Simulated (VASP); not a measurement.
# Pt: single point with r2SCAN

Pt:

```
Pt
1.0
     0.00000    1.97022    1.97022
     1.97022    0.00000    1.97022
     1.97022    1.97022    0.00000
Pt
1
Direct
  0.00000 0.00000 0.00000
```

```yaml
Program: VASP 6.6.1
Task: single point
Functional: r2SCAN
Potentials_or_basis: VASP PAW PBE potentials, release 64 (Pt)
Cutoff: 550 eV
k_mesh: 12 × 12 × 12
Occupations: methfessel-paxton, width 0.1 eV
Spin: no spin polarisation
Dipole_correction: no
Further_INCAR_settings: ALGO = Normal; EDIFF = 1e-06; NBANDS = 11
```

```
Pressure               : 0.8 GPa
Band gap on the k mesh : zero (bands 5 and 6 overlap by 2.32 eV)
```

Levels at points of the mesh, in eV from the Fermi level:
```
           k point  band 3  band 4  band 5  band 6  band 7  band 8
(0.00, 0.00, 0.00)   -3.84   -3.84   -1.72   -1.72   15.50   20.59
(0.50, 0.00, 0.00)   -3.94   -0.26    0.01    0.01    6.03   15.14
(0.50, 0.50, 0.00)   -0.07    0.50    0.50    1.96    9.17   11.96
```

It took 54 s on 1 thread of Intel Xeon 8481C, on a shared host, peak memory 0.15 GiB.

Caveat: the PAW data sets were made with another functional, which shifts forces and pressure a little; spin-orbit coupling is left out, which moves the levels of the heavy elements.
